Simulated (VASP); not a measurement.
Set up this calculation in VASP 6.6.1, as the native input.

```
Task                   : single point
Functional             : r2SCAN
Potentials or basis    : VASP PAW PBE potentials, release 64 (Li_sv)
Cutoff                 : 520 eV
k mesh                 : 18 × 18 × 10
Occupations            : gaussian, width 0.15 eV
Spin                   : no spin polarisation
Dipole correction      : no
Further INCAR settings : ALGO = Normal; EDIFF = 1e-06; NBANDS = 10
```

Li:

```xyz
2
Lattice="3.1110 0.0000 0.0000 -1.5555 2.6942 0.0000 0.0000 0.0000 5.0930" Properties=species:S:1:pos:R:3 pbc="T T T"
Li    0.0000    1.6961    1.2732
Li    1.5555    0.8981    3.8197
```

This cell differs from its parent crystal: +0.000) A along y and z.

These files were run (other wordings do the same):

POSCAR

```
Li
1.0
    3.1110021516      0.0000000000      0.0000000000
   -1.5555010758      2.6942068945      0.0000000000
    0.0000000000      0.0000000000      5.0930000000
Li
2
Direct
    0.3147749961      0.6295499923      0.2500000000
    0.6666666667      0.3333333333      0.7500000000
```

INCAR.step1

```
SYSTEM = Li
PREC = Accurate
ENCUT = 520
ISMEAR = 0
SIGMA = 0.15
LREAL = .FALSE.
LASPH = .TRUE.
NELM = 100
NBANDS = 10
GGA = PE
ALGO = Normal
EDIFF = 1E-4
LWAVE = .TRUE.
LCHARG = .FALSE.
```

INCAR.step2

```
SYSTEM = Li
PREC = Accurate
ENCUT = 520
EDIFF = 1E-6
ISMEAR = 0
SIGMA = 0.15
LREAL = .FALSE.
LASPH = .TRUE.
NELM = 100
ALGO = Normal
ISIF = 2
LWAVE = .FALSE.
LCHARG = .FALSE.
METAGGA = R2SCAN
LMIXTAU = .TRUE.
NBANDS = 10
ISTART = 1
```

KPOINTS

```
Automatic mesh
0
G
  18 18 10
  0 0 0
```

Potentials or basis: VASP PAW PBE potentials, release 64 (Li_sv).

Launch:

```sh
$ cat potpaw_PBE.64/Li_sv/POTCAR > POTCAR
$ cp INCAR.step1 INCAR
$ mpirun -np 1 vasp_std > vasp.out
$ cp INCAR.step2 INCAR
$ mpirun -np 1 vasp_std > vasp.out
```

It gave:

- Largest force: 0.017 eV/Å
- Band gap on the k mesh: zero (bands 3 and 4 overlap by 4.90 eV)

Caveat: the cell differs from its parent crystal (+0.000) A along y and z); the PAW data sets were made with another functional, which shifts forces and pressure a little.

Wall time 18 min on 1 thread of Intel Xeon 8259CL, with other jobs on the host, peak memory 0.3 GiB.
